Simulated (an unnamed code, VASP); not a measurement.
**One calculation of Na7NbO6, two programs**

```
Na Nb O
1.0
     3.23955    1.87036    5.23851
    -3.23955    1.87036    5.23851
     0.00000   -3.74071    5.23851
Na Nb O
7 1 6
Direct
  0.29010 0.49984 0.88119
  0.75250 0.51389 0.04673
  0.51389 0.04673 0.75250
  0.04673 0.75250 0.51389
  0.34288 0.34288 0.34288
  0.88119 0.29010 0.49984
  0.49984 0.88119 0.29010
  0.99656 0.99656 0.99656
  0.10894 0.32112 0.78421
  0.92714 0.66124 0.18239
  0.66124 0.18239 0.92714
  0.18239 0.92714 0.66124
  0.78421 0.10894 0.32112
  0.32112 0.78421 0.10894
```

Alike in both runs: task electric field gradients; functional r2SCAN; k mesh 4 × 4 × 4; occupations fermi-dirac, width 0.02 eV; no spin polarisation.

```csv
,VASP,unnamed code
version,VASP 6.6.1,unnamed code
potentials or method,"VASP PAW PBE potentials, release 64 (Na_pv, Nb_sv, O)","plane-wave PAW, scalar-relativistic"
plane-wave cutoff (eV),520,500
valence electrons in the cell,98,112
```

VASP gave:

- gap on the k mesh at the Fermi level (eV): 3.30
- pressure (GPa): -4.5
- traceless stress, the component that is largest in VASP (GPa): 0.07
- rms of the force components (eV/Å): 0.176
- size of Vzz on the site where it differs most (V/Å²): 12.3

**Question.** Which values does the unnamed code return?

**Answer.** gap on the k mesh at the Fermi level (eV): 3.29; pressure (GPa): -4.4; traceless stress, the component that is largest in VASP (GPa): 0.09; rms of the force components (eV/Å): 0.190; size of Vzz on the site where it differs most (V/Å²): 13.2.

VASP's potentials were made for PBE, not for r2SCAN. Atom by atom the forces differ by 0.017 eV/Å (rms over components). One of these differences is far larger than is usual between the two programs; its cause wasn't traced. VASP's potentials hold 98 valence electrons a cell and the unnamed code's 112, so a difference there can come from the potentials and not from the codes.

Run times:

- unnamed code: 51 s of wall time on 1 thread of an Arm Neoverse V1, started by `dft run input.yaml --threads 1 --pin off --max-ram 2560MiB --backend cpu --events-out ev --progress --plain --runs-dir out`.

Each time is that of a single run on a host shared with other jobs, which can slow it. A run may also have computed things that aren't shown. The unnamed code was a development build.
